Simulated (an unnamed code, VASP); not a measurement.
**AlAs in VASP and in the unnamed code**

POSCAR

```
AlAs
1.0
    0.0000000000      2.8333268029      2.8413660752
    2.8333268029      0.0000000000      2.8413660752
    2.8333268029      2.8333268029      0.0000000000
Al As
1 1
Direct
    0.0000000000      0.0000000000      0.0000000000
    0.2500000000      0.2500000000      0.2500000000
```

File INCAR.step1:

```
SYSTEM = AlAs
ALGO = Normal ; EDIFF = 1E-5
ENCUT = 400 ; GGA = PE
GGA_COMPAT = .FALSE. ; ISIF = 2
ISMEAR = 0 ; LASPH = .TRUE.
LREAL = .FALSE. ; LWAVE = .TRUE.
NBANDS = 11 ; NELM = 120
PREC = Accurate ; SIGMA = 0.01
```

The input INCAR.step2:

```
SYSTEM = AlAs
ALGO = Normal ; EDIFF = 1E-6
ENCUT = 400 ; GGA = PE
GGA_COMPAT = .FALSE. ; HFSCREEN = 0.2079
ISIF = 2 ; ISMEAR = 0
ISTART = 1 ; LASPH = .TRUE.
LCHARG = .TRUE. ; LELF = .TRUE.
LHFCALC = .TRUE. ; LREAL = .FALSE.
LVHAR = .TRUE. ; LWAVE = .FALSE.
NBANDS = 11 ; NELM = 120
PREC = Accurate ; PRECFOCK = Normal
SIGMA = 0.01
```

Contents of KPOINTS:

```
k-points
0
G
  6 6 6
  0 0 0
```

Input for the unnamed code:

```yaml
crystal:
  lattice:
    - [0.0, 2.8333268029, 2.8413660752]
    - [2.8333268029, 0.0, 2.8413660752]
    - [2.8333268029, 2.8333268029, 0.0]
  atoms:
    - { symbol: Al, position: [0.0, 0.0, 0.0] }
    - { symbol: As, position: [0.25, 0.25, 0.25] }
basis:
  ecutwfc: 420
kpoints:
  mp_grid: { grid: [6, 6, 6] }
  band_path:
    path:
      - [0.0, 0.0, 0.0]
      - [0.0, 0.0, 0.0]
      - [0.5, 0.5, 0.0]
      - [0.0, 0.5, 0.5]
      - [0.5, 0.5, 0.5]
      - [0.0, 0.0, 0.5]
      - [0.0038263355, 0.0038263355, 0.007652671]
      - [-0.0038263355, -0.0038263355, -0.007652671]
      - [0.0038263355, 0.0038263355, 0.007652671]
      - [-0.0038263355, -0.0038263355, -0.007652671]
    npoints: 1
hamiltonian:
  xc: hse06
scf:
  occupations: { method: fixed }
  n_extra_bands: 5
output:
  eigenvalues: true
```

Alike in both runs: task single point; functional HSE06; k mesh 6 × 6 × 6; no spin polarisation.

|  | VASP | unnamed code |
| --- | --- | --- |
| version | VASP 6.6.1 | unnamed code |
| potentials or method | VASP PAW PBE potentials, release 64 (Al, As) | scalar-relativistic, plane waves, PAW |
| plane-wave cutoff (eV) | 400 | 420 |
| occupations | gaussian, width 0.01 eV | fixed |
| valence electrons in the cell | 8 | 18 |

VASP gave:

- gap on the k mesh at the Fermi level (eV): 2.09
- least direct gap on the mesh (eV): 2.87

**Question.** Estimate the unnamed code's values.

**Answer.** gap on the k mesh at the Fermi level (eV): 2.08; least direct gap on the mesh (eV): 2.90.

VASP's potentials hold 8 valence electrons a cell and the unnamed code's 18, so a difference there can come from the potentials and not from the codes.

Time and hardware:

|  | VASP | unnamed code |
| --- | --- | --- |
| wall time | not given | 65 s |
| run on | 1 core | 4 threads |
| processor | virtual AMD Turin | Intel Xeon Platinum 8259CL (Skylake/Cascade Lake) |
| launch command | `mpirun -np 1 vasp_std > vasp.out` | `dft run input.yaml --threads 4 --pin off --max-ram 8192MiB --backend cpu --events-out ev --progress --plain --runs-dir out` |

Each run was timed once on a host shared with other jobs, which can slow it. A run may also have computed things that aren't shown. The unnamed code was a development build. These times show the scale of the cost.
